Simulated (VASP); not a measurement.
# Cr (Im-3m) in VASP: notebook

The runs below take Cr through relaxation of cell and atoms, with r2SCAN.

Program: VASP 6.6.1. These are calculated values, not measurements. Logs are shortened: lines on timing, memory, paths and dates and some standing lists are left out, and cuts for length are marked.

## Step 1: The cell of the first run

Symmetry: Im-3m, No. 229, cubic system. Conventional cell: a = 2.937 Å, b = 2.937 Å, c = 2.937 Å, α = 90.00°, β = 90.00°, γ = 90.00°. Within 3.4 Å of Cr (site symmetry m-3m) lie 14 Cr at 2.54 to 2.94 Å.

## Step 2: Relaxation of cell and atoms, r2SCAN

POSCAR

```
Cr
1.0
   -1.4686980986      1.4686980986      1.4686980986
    1.4686980986     -1.4686980986      1.4686980986
    1.4686980986      1.4686980986     -1.4686980986
Cr
1
Direct
    0.0000000000      0.0000000000      0.0000000000
```

INCAR.step1

```
SYSTEM = Cr
PREC = Accurate
ENCUT = 600
ISMEAR = 0
SIGMA = 0.1
LREAL = .FALSE.
LASPH = .TRUE.
NELM = 100
GGA = PE
ALGO = Normal
EDIFF = 1E-4
LWAVE = .TRUE.
LCHARG = .FALSE.
```

INCAR.step2

```
SYSTEM = Cr
PREC = Accurate
ENCUT = 600
EDIFF = 1E-6
ISMEAR = 0
SIGMA = 0.1
LREAL = .FALSE.
LASPH = .TRUE.
NELM = 100
ALGO = Normal
ISIF = 3
LWAVE = .FALSE.
LCHARG = .FALSE.
METAGGA = R2SCAN
LMIXTAU = .TRUE.
IBRION = 2
NSW = 80
EDIFFG = -0.05
ISTART = 1
```

KPOINTS

```
regular mesh
0
G
  10 10 10
  0 0 0
```

Potentials or basis: VASP PAW PBE potentials, release 64 (Cr_pv).

Started as:

```sh
$ cat potpaw_PBE.64/Cr_pv/POTCAR > POTCAR
$ cp INCAR.step1 INCAR
$ mpirun -np 1 vasp_std > vasp.out
$ cp INCAR.step2 INCAR
$ mpirun -np 1 vasp_std > vasp.out
```

OUTCAR:

```text
SYSTEM = Cr
   PREC = Accurate
   ENCUT = 600
   EDIFF = 1E-6
   ISMEAR = 0
   LREAL = .FALSE.
   LASPH = .TRUE.
   NELM = 100
   ISIF = 3
   METAGGA = R2SCAN
   IBRION = 2
   NSW = 80
   EDIFFG = -0.05
   ISTART = 1

 ion  position               nearest neighbor table
   1  0.000  0.000  0.000-

  LATTYP: Found a body centered cubic cell.
 ALAT       =     2.9373961972

  Lattice vectors:

 A1 = (  -1.4686980986,   1.4686980986,   1.4686980986)
 A2 = (   1.4686980986,  -1.4686980986,   1.4686980986)
 A3 = (   1.4686980986,   1.4686980986,  -1.4686980986)

Analysis of symmetry for initial positions (statically):
=====================================================================
 Subroutine PRICEL returns:
 Original cell was already a primitive cell.

 Routine SETGRP: Setting up the symmetry group for a
 body centered cubic supercell.

 Subroutine GETGRP returns: Found 48 space group operations
 (whereof 48 operations were pure point group operations)
 out of a pool of 48 trial point group operations.

The static configuration has the point symmetry O_h .

Analysis of symmetry for dynamics (positions and initial velocities):
=====================================================================
 Subroutine PRICEL returns:
 Original cell was already a primitive cell.

 Routine SETGRP: Setting up the symmetry group for a
 body centered cubic supercell.

 Subroutine GETGRP returns: Found 48 space group operations
 (whereof 48 operations were pure point group operations)
 out of a pool of 48 trial point group operations.

The dynamic configuration has the point symmetry O_h .

 Subroutine INISYM returns: Found 48 space group operations
 (whereof 48 operations are pure point group operations),
 and found     1 'primitive' translations

----------------------------------------------------------------------------------------

                                     Primitive cell

  volume of cell :      12.6724

  direct lattice vectors                    reciprocal lattice vectors
    -1.468698099  1.468698099  1.468698099     0.000000000  0.340437562  0.340437562
     1.468698099 -1.468698099  1.468698099     0.340437562  0.000000000  0.340437562
     1.468698099  1.468698099 -1.468698099     0.340437562  0.340437562  0.000000000

  length of vectors
     2.543859728  2.543859728  2.543859728     0.481451417  0.481451417  0.481451417

  position of ions in fractional coordinates (direct lattice)
     0.000000000  0.000000000  0.000000000

  ion indices of the primitive-cell ions
   primitive index   ion index
                 1           1

----------------------------------------------------------------------------------------

 KPOINTS: regular mesh

Automatic generation of k-mesh.
 Grid dimensions read from file:
 generate k-points for:   10   10   10

 Generating k-lattice:

  Cartesian coordinates                     Fractional coordinates (reciprocal lattice)
     0.000000000  0.034043756  0.034043756     0.100000000  0.000000000  0.000000000
     0.034043756  0.000000000  0.034043756     0.000000000  0.100000000  0.000000000
     0.034043756  0.034043756  0.000000000     0.000000000  0.000000000  0.100000000

  Length of vectors
     0.048145142  0.048145142  0.048145142

  Shift w.r.t. Gamma in fractional coordinates (k-lattice)
     0.000000000  0.000000000  0.000000000

 Subroutine IBZKPT returns following result:
 ===========================================

 Found     47 irreducible k-points:

 Following reciprocal coordinates:
            Coordinates               Weight
  0.000000  0.000000  0.000000      1.000000
  0.100000  0.000000  0.000000     12.000000
  0.200000  0.000000  0.000000     12.000000
  0.300000  0.000000  0.000000     12.000000
  0.400000  0.000000  0.000000     12.000000
  0.500000  0.000000  0.000000      6.000000
[... 16 lines left out ...]
  0.300000  0.300000  0.100000      8.000000
 -0.300000  0.300000  0.100000     24.000000
 [... further k-points ...]
   k-points           NKPTS =     47   k-points in BZ     NKDIM =     47   number of bands    NBANDS=     10
   number of dos      NEDOS =    301   number of ions     NIONS =      1
   total plane-waves  NPLWV =   8000
   dimension x,y,z NGX =    20 NGY =   20 NGZ =   20
   dimension x,y,z NGXF=    40 NGYF=   40 NGZF=   40
   ions per type =               1
   NGX,Y,Z   is equivalent  to a cutoff of  13.07, 13.07, 13.07 a.u.
   NGXF,Y,Z  is equivalent  to a cutoff of  26.14, 26.14, 26.14 a.u.
 SYSTEM =  Cr
   PREC   = accura    normal or accurate (medium, high low for compatibility)
   ISTART =      1    job   : 0-new  1-cont  2-samecut
   ICHARG =      0    charge: 1-file 2-atom 10-const
   ISPIN  =      1    spin polarized calculation?
   LNONCOLLINEAR =      F non collinear calculations
   LSORBIT =      F    spin-orbit coupling
   LASPH  =      T    aspherical Exc in radial PAW
   ENCUT  =  600.0 eV  44.10 Ry    6.64 a.u.   5.08  5.08  5.08*2*pi/ulx,y,z
   NELM   =    100;   NELMIN=  2; NELMDL=  0     # of ELM steps
   EDIFF  = 0.1E-05   stopping-criterion for ELM
   LREAL  =      F    real-space projection
   EDIFFG = -.5E-01   stopping-criterion for IOM
   NSW    =     80    number of steps for IOM
   IBRION =      2    ionic relax: 0-MD 1-quasi-New 2-CG
   NFREE  =      1    steps in history (QN), initial steepest desc. (CG)
   ISIF   =      3    stress and relaxation
   ISYM   =      2    0-nonsym 1-usesym 2-fastsym
   POTIM  = 0.5000    time-step for ionic-motion
   TEBEG  =    0.0;   TEEND  =   0.0 temperature during run
   PSTRESS=    0.0 pullay stress
   NELECT =      12.0000    total number of electrons
   NUPDOWN=      -1.0000    fix difference up-down
   EMIN   =  10.00;   EMAX   =-10.00  energy-range for DOS
   EFERMI =   0.00;   METHOD = LEGACY
   ISMEAR =     0;   SIGMA  =   0.10  broadening in eV -4-tet -1-fermi 0-gaus
   EFERMI_NEDOS =   21; number of points for ismear=-14 and -15
   IALGO  =     38    algorithm
   IMIX   =      4    mixing-type and parameters
     AMIX     =   0.40;   BMIX     =  1.00
     AMIX_MAG =   1.60;   BMIX_MAG =  1.00
  volume/ion in A,a.u.               =      12.67        85.52
  Fermi-wavevector in a.u.,A,eV,Ry     =   1.607617  3.037957 35.163358  2.584434
  Thomas-Fermi vector in A             =   2.703618
   LORBIT       =      0    0 simple, 1 ext, 2 COOP (PROOUT), +10 PAW based schemes
   METAGGA = R2SCAN    functional components
   LHFCALC =     F    Hartree Fock is set to
   AEXX    =    0.0000 exact exchange contribution
   IVDW    =     0    specifies the selected vdW correction
   LEPSILON=     F    determine dielectric tensor
   LRPA    =     F    only Hartree local field effects (RPA)
 conjugate gradient relaxation of ions
 non-spin polarized calculation
 Gauss-broadening in eV      SIGMA  =   0.10
  energy-cutoff  :      600.00
  volume of cell :       12.67
 maximum number of plane-waves:       435
   NGX = 11   NGY = 11   NGZ = 11

--------------------------------------- Ionic step        1  -------------------------------------------

 number of electron      12.0000012 magnetization

 Free energy of the ion-electron system (eV)
  ---------------------------------------------------
  ext. energy  EPLUGINS =         0.00000000
  ---------------------------------------------------
  free energy    TOTEN  =       -14.69357072 eV

  energy without entropy =      -14.68943262  energy(sigma->0) =      -14.69150167

 E-fermi :   9.6642     XC(G=0): -14.3919

 val. band max:        9.6533443168   @ k =  -0.3000   0.3000   0.3000
 cond. band min:       9.6953498604   @ k =  -0.2000   0.2000   0.1000
 fundamental gap:      0.0420055436
 Fermi energy:         9.6641703382

 k-point     1 :       0.0000    0.0000    0.0000
  band No.  band energies     occupation
      1     -34.8551      2.00000
      2     -34.8550      2.00000
      3     -34.8550      2.00000
      4       1.5671      2.00000
      5       8.7600      2.00000
      6       8.7601      2.00000
      7       8.7601      2.00000
      8      10.8985      0.00000
      9      10.8985      0.00000
     10      12.6155      0.00000

 k-point     2 :       0.1000    0.0000    0.0000
  band No.  band energies     occupation
      1     -34.9254      2.00000
      2     -34.8770      2.00000
      3     -34.8553      2.00000
      4       1.9858      2.00000
      5       8.6096      2.00000
      6       8.7270      2.00000
      7       9.0270      2.00000
      8      10.7428      0.00000
      9      10.9091      0.00000
     10      12.6144      0.00000
[... 378 lines left out ...]
 POSITION                                       TOTAL-FORCE (eV/Angst)
 -----------------------------------------------------------------------------------
      0.00000      0.00000      0.00000        -0.000000      0.000000      0.000000
 -----------------------------------------------------------------------------------
    total drift:                                0.000000     -0.000000      0.000000

  FREE ENERGIE OF THE ION-ELECTRON SYSTEM (eV)
  ---------------------------------------------------
  free  energy   TOTEN  =       -14.8009897643 eV

  energy  without entropy=      -14.7967510736  energy(sigma->0) =      -14.79887042

--------------------------------------- Ionic step        4  -------------------------------------------

 number of electron      12.0000000 magnetization

 Free energy of the ion-electron system (eV)
  ---------------------------------------------------
  ext. energy  EPLUGINS =         0.00000000
  ---------------------------------------------------
  free energy    TOTEN  =       -14.80131002 eV

  energy without entropy =      -14.79704605  energy(sigma->0) =      -14.79917804

 E-fermi :  11.1504     XC(G=0): -15.0885

 val. band max:       11.0703183479   @ k =   0.1000   0.1000   0.0000
 cond. band min:      11.1540487651   @ k =  -0.3000   0.3000   0.3000
 fundamental gap:      0.0837304172
 Fermi energy:        11.1504198124

 k-point     1 :       0.0000    0.0000    0.0000
  band No.  band energies     occupation
      1     -33.2325      2.00000
      2     -33.2325      2.00000
      3     -33.2325      2.00000
      4       2.6467      2.00000
      5      10.1165      2.00000
      6      10.1165      2.00000
      7      10.1165      2.00000
      8      12.5171      0.00000
      9      12.5171      0.00000
     10      14.2656      0.00000

 k-point     2 :       0.1000    0.0000    0.0000
  band No.  band energies     occupation
      1     -33.3324      2.00000
      2     -33.2627      2.00000
      3     -33.2331      2.00000
      4       3.1055      2.00000
      5       9.9392      2.00000
      6      10.0762      2.00000
      7      10.4261      2.00000
      8      12.3309      0.00000
      9      12.5295      0.00000
     10      14.2647      0.00000
[... 308 lines left out ...]
 POSITION                                       TOTAL-FORCE (eV/Angst)
 -----------------------------------------------------------------------------------
      2.83432      0.00000      0.00000        -0.000000     -0.000000      0.000000
 -----------------------------------------------------------------------------------
    total drift:                               -0.000000     -0.000000      0.000000

  FREE ENERGIE OF THE ION-ELECTRON SYSTEM (eV)
  ---------------------------------------------------
  free  energy   TOTEN  =       -14.8013100217 eV

  energy  without entropy=      -14.7970460531  energy(sigma->0) =      -14.79917804

 reached required accuracy - stopping structural energy minimisation
```

Run time: 1.8 min. Hardware: 1 thread of Intel Xeon 6975P-C, shared host; peak memory 0.14 GiB.

Results:

* Free energy: -14.8013 eV
* Relaxed volume: 11.38 Å³/atom
* Relaxed cell: a = 2.455 Å, b = 2.455 Å, c = 2.455 Å, α = 109.47°, β = 109.47°, γ = 109.47°
* Space group after relaxing (to 0.05 Å): Im-3m (No. 229)
* Energy gained by relaxing: 107.7 meV/atom
* Ionic steps: 4
* Pressure after relaxing: -0.3 GPa
* Band gap on the k mesh: zero (band 6 reaches 13.64 eV, above the bottom of band 7 at 10.12 eV)

The path:
| step | energy change (eV) | largest force (eV/Å) | pressure (GPa) | volume (Å³) |
| --- | --- | --- | --- | --- |
| 1 | 0.0000 | 0.0000 | -24.08 | 12.67 |
| 2 | 0.2587 | 0.0000 | 72.75 | 9.49 |
| 3 | -0.1074 | 0.0000 | -1.58 | 11.44 |
| 4 | -0.1077 | 0.0000 | -0.31 | 11.38 |

Final structure:
```
Cr
1.0
    -1.41716    1.41716    1.41716
     1.41716   -1.41716    1.41716
     1.41716    1.41716   -1.41716
Cr
1
Direct
  0.00000 0.00000 0.00000
```

Levels at points of the mesh, in eV from the Fermi level:
```
           k point  band 3  band 4  band 5  band 6  band 7  band 8  band 9  band 10
(0.00, 0.00, 0.00)  -44.38   -8.50   -1.03   -1.03   -1.03    1.37    1.37     3.12
(0.50, 0.00, 0.00)  -44.39   -4.78   -2.69    0.95    1.29    1.73    2.90     3.05
(0.50, 0.50, 0.50)  -45.07   -4.54   -4.54    2.49    2.49    2.49    3.05    11.09
```

Caveat: the PAW data sets were made with another functional, which shifts forces and pressure a little; the run has no spin polarisation. Spin polarisation is off, so any magnetic state and its effect on volume and gap are missing.

## Step 3: Relaxation of cell and atoms, r2SCAN

This run uses another cell than the first one, of 11.36 Å³/atom, 0.897 times its volume.

POSCAR

```
Cr
1.0
   -1.4162783789      1.4162783789      1.4162783789
    1.4162783789     -1.4162783789      1.4162783789
    1.4162783789      1.4162783789     -1.4162783789
Cr
1
Direct
    0.0000000000      0.0000000000      0.0000000000
```

INCAR.step1

```
PREC = Accurate ; ENCUT = 600
ISMEAR = 0 ; SIGMA = 0.1
LREAL = F ; LASPH = T
NELM = 100 ; GGA = PE
ALGO = Normal ; EDIFF = 1E-4
LWAVE = T ; LCHARG = F
```

INCAR.step2

```
PREC = Accurate ; ENCUT = 600
EDIFF = 1E-6 ; ISMEAR = 0
SIGMA = 0.1 ; LREAL = F
LASPH = T ; NELM = 100
ALGO = Normal ; ISIF = 3
LWAVE = F ; LCHARG = F
METAGGA = R2SCAN ; LMIXTAU = T
IBRION = 2 ; NSW = 80
EDIFFG = -0.01 ; ISTART = 1
```

KPOINTS

```
regular mesh
0
Gamma
  20 20 20
```

Potentials or basis: VASP PAW PBE potentials, release 64 (Cr_pv).

Started as:

```sh
$ cat potpaw_PBE.64/Cr_pv/POTCAR > POTCAR
$ cp INCAR.step1 INCAR
$ mpirun -np 1 vasp_std > vasp.out
$ cp INCAR.step2 INCAR
$ mpirun -np 1 vasp_std > vasp.out
```

It took 3.9 min on 1 thread of Intel Xeon 6975P-C, shared host; peak memory 0.16 GiB.

Results (log left out):

```
Free energy                            : -14.8094 eV
Relaxed volume                         : 11.34 Å³/atom
Relaxed cell                           : a = 2.452 Å, b = 2.452 Å, c = 2.452 Å, α = 109.47°, β = 109.47°, γ = 109.47°
Space group after relaxing (to 0.05 Å) : Im-3m (No. 229)
Energy gained by relaxing              : 0.0 meV/atom
Ionic steps                            : 3
Pressure after relaxing                : 0.0 GPa
Band gap on the k mesh                 : zero (band 6 reaches 13.73 eV, above the bottom of band 7 at 10.19 eV)
```

Final structure:
```cif
data_structure
_symmetry_space_group_name_H-M 'P 1'
_symmetry_Int_Tables_number 1
_cell_length_a 2.4516
_cell_length_b 2.4516
_cell_length_c 2.4516
_cell_angle_alpha 109.471
_cell_angle_beta 109.471
_cell_angle_gamma 109.471
_cell_volume 11.34
loop_
_atom_site_label
_atom_site_type_symbol
_atom_site_fract_x
_atom_site_fract_y
_atom_site_fract_z
_atom_site_occupancy
Cr1 Cr 0.00000 0.00000 0.00000 1
```

Levels at points of the mesh, in eV from the Fermi level:
| k point | band 2 | band 3 | band 4 | band 5 | band 6 | band 7 | band 8 | band 9 | band 10 |
| --- | --- | --- | --- | --- | --- | --- | --- | --- | --- |
| (0.00, 0.00, 0.00) | -44.33 | -44.33 | -8.51 | -1.01 | -1.01 | -1.01 | 1.41 | 1.41 | 3.19 |
| (0.50, 0.00, 0.00) | -44.65 | -44.34 | -4.77 | -2.68 | 0.98 | 1.34 | 1.78 | 2.95 | 3.13 |
| (0.50, 0.50, 0.50) | -45.02 | -45.02 | -4.54 | -4.54 | 2.54 | 2.54 | 2.54 | 3.13 | 11.13 |

Caveat: the PAW data sets were made with another functional, which shifts forces and pressure a little; the run has no spin polarisation.
